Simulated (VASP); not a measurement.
Set up this calculation in VASP 6.6.1, as the native input.

```yaml
Task: single point
Functional: PBE
Potentials_or_basis: VASP PAW PBE potentials, release 64 (Zn, F, I)
Cutoff: 520 eV
k_mesh: 12 × 12 × 1
Occupations: fermi-dirac, width 0.02 eV
Spin: no spin polarisation
Dipole_correction: yes
Further_INCAR_settings: ALGO = Normal; EDIFF = 1e-06; NBANDS = 20
```

The structure of ZnIF lies in POSCAR:

```
ZnIF
1.0
    3.7541004684      0.0000000000      0.0000000000
   -1.8770502342      3.2511463740      0.0000000000
    0.0000000000      0.0000000000     28.8618571336
Zn F I
1 1 1
Direct
    0.0000000000      0.0000000000      0.3218976827
    0.3333333333      0.6666666667      0.3501769291
    0.6666666667      0.3333333333      0.2634161251
```

One way to write it, as run:

INCAR

```
ALGO = Normal
DIPOL = 0.5 0.5 0.312
EDIFF = 1E-6
ENCUT = 520
GGA = PE
IDIPOL = 3
ISIF = 2
ISMEAR = -1
LASPH = True
LCHARG = False
LDIPOL = True
LREAL = False
LWAVE = False
NBANDS = 20
NELM = 80
PREC = Accurate
SIGMA = 0.02
```

KPOINTS

```
k-points
0
Gamma
  12 12 1
```

Potentials or basis: VASP PAW PBE potentials, release 64 (Zn, F, I).

Command:

```sh
$ cat potpaw_PBE.64/Zn/POTCAR potpaw_PBE.64/F/POTCAR potpaw_PBE.64/I/POTCAR > POTCAR
$ mpirun -np 1 vasp_std > vasp.out
```

It gave:

The largest force is 0.015 eV/Å and the band gap on the k mesh is 1.40 eV, direct.

Caveat: spin-orbit coupling is left out, which moves the levels of the heavy elements.

Run time: 2.5 min on 1 thread of Intel(R) Xeon(R) 6975P-C (Granite Rapids), on a shared host, peak memory 0.51 GiB.
